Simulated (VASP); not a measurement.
MgB4C: relaxation of cell and atoms with PBE

MgB4C:

```
CELL_PARAMETERS angstrom
2.86244 -4.32684 0.00000
2.86244 4.32684 0.00000
0.00000 0.00000 3.62195
ATOMIC_POSITIONS crystal
Mg 0.00000 0.00000 0.50000
B 0.78935 0.21065 0.77308
B 0.21065 0.78935 0.77308
B 0.78935 0.21065 0.22692
B 0.21065 0.78935 0.22692
C 0.00000 0.00000 0.00000
```

The cell was generated, and may not be a known phase.

```yaml
Program: VASP 6.6.1
Task: relaxation of cell and atoms
Functional: PBE
Potentials_or_basis: VASP PAW PBE potentials, release 64 (Mg_sv, B, C)
Cutoff: 840 eV
k_mesh: 8 × 8 × 10
Occupations: gaussian, width 0.1 eV
Spin: no spin polarisation
Dipole_correction: no
Further_INCAR_settings: ALGO = Normal; EDIFF = 1e-07; IBRION = 2; EDIFFG = -0.01; NSW = 100; ISIF = 3
```

```yaml
Relaxed_volume: 10.03 Å³/atom
Relaxed_cell: a = 3.745 Å, b = 3.745 Å, c = 5.549 Å, α = 90.00°, β = 90.00°, γ = 129.33°
Space_group_after_relaxing_to_0.1_Å: Cmmm (No. 65)
Energy_gained_by_relaxing: 995.0 meV/atom
Ionic_steps: 58
Pressure_after_relaxing: 0.0 GPa
Largest_force_after_relaxing: 0.009 eV/Å
Band_gap_on_the_k_mesh: zero (bands 13 and 14 overlap by 0.68 eV)
```

Forces in eV/Å, atoms in the order of the input:
```
Mg   0.000  0.000  0.000
B    0.000  0.009 -0.001
B    0.000 -0.009 -0.001
B    0.000  0.009  0.001
B    0.000 -0.009  0.001
C    0.000  0.000  0.000
```

Stress tensor (GPa, compression positive):
```
 0.04  0.00  0.00
 0.00 -0.03  0.00
 0.00  0.00  0.12
```

Step by step:
```
step  energy change (eV)  largest force (eV/Å)  pressure (GPa)  volume (Å³)
   1              0.0000                0.0488            0.13        89.72
   3             -0.0009                0.0320           -0.35        89.81
   5             -0.0072                0.0913           -0.68        88.74
   7             -0.0371                0.5847           -1.75        83.73
   9             -0.1090                1.2273           -0.13        72.90
  11              2.6850                4.7565           86.10        47.93
  13             -0.2265                1.8433            9.34        63.51
  15             -0.3310                3.1570           47.70        51.99
  17             -1.0525                2.8914           28.85        55.25
  19             -1.5824                2.2417           23.10        56.22
  21             -2.8303                0.4631            6.66        60.09
  23             -3.1621                0.4091           -4.00        64.36
  25             -3.1896                0.3893           -3.34        63.89
  27             -3.3599                0.5883           -0.52        61.55
  29             -3.4641                1.1546            5.55        58.22
  31             -3.7972                1.6115            5.17        57.03
  33             -4.1767                2.5235           42.29        49.47
  35             -4.8598                0.9215           23.54        51.67
  37             -4.8392                0.7342           25.61        51.36
  39             -4.8985                1.7080           28.47        52.02
  41             -5.0720                0.7615           24.35        52.33
  43             -5.6733                0.3337            5.35        57.35
  45             -5.7114                0.6111            0.02        59.22
  47             -5.7812                0.5062            0.14        59.53
  49             -5.9234                0.6966            0.03        60.84
  51             -5.9619                0.1756           -1.13        60.83
  53             -5.9683                0.0677           -0.27        60.39
  55             -5.9696                0.0180            0.08        60.20
  57             -5.9699                0.0328           -0.09        60.21
  58             -5.9701                0.0088            0.04        60.18
```

Final structure:
```cif
data_structure
_symmetry_space_group_name_H-M 'P 1'
_symmetry_Int_Tables_number 1
_cell_length_a 3.7445
_cell_length_b 3.7445
_cell_length_c 5.5487
_cell_angle_alpha 90.000
_cell_angle_beta 90.000
_cell_angle_gamma 129.334
_cell_volume 60.18
loop_
_atom_site_label
_atom_site_type_symbol
_atom_site_fract_x
_atom_site_fract_y
_atom_site_fract_z
_atom_site_occupancy
Mg1 Mg 0.00000 0.00000 0.50000 1
B1 B 0.80093 0.19907 0.83749 1
B2 B 0.19907 0.80093 0.83749 1
B3 B 0.80093 0.19907 0.16251 1
B4 B 0.19907 0.80093 0.16251 1
C1 C 0.00000 0.00000 0.00000 1
```

Levels at points of the mesh, in eV from the Fermi level:
| k point | band 11 | band 12 | band 13 | band 14 | band 15 | band 16 |
| --- | --- | --- | --- | --- | --- | --- |
| (0.00, 0.00, 0.00) | -2.34 | -1.06 | -0.30 | 0.82 | 1.05 | 3.41 |
| (0.50, 0.00, 0.00) | -3.56 | -2.97 | -2.27 | 1.09 | 2.05 | 2.55 |
| (0.50, 0.50, 0.00) | -2.88 | -0.83 | -0.52 | 2.03 | 2.94 | 4.43 |
| (0.00, 0.00, 0.50) | -3.38 | -1.05 | -0.44 | 0.06 | 0.40 | 1.35 |
| (0.50, 0.00, 0.50) | -3.43 | -1.81 | -0.80 | 1.06 | 1.42 | 1.73 |
| (0.50, 0.50, 0.50) | -0.99 | -0.91 | -0.04 | 0.21 | 1.92 | 3.02 |

It took 110 min on 1 thread of Intel(R) Xeon(R) 6975P-C (Granite Rapids), on a shared host, peak memory 0.64 GiB.

Caveat: the volume moved by over 15 % at a fixed basis, so the end points are rough.
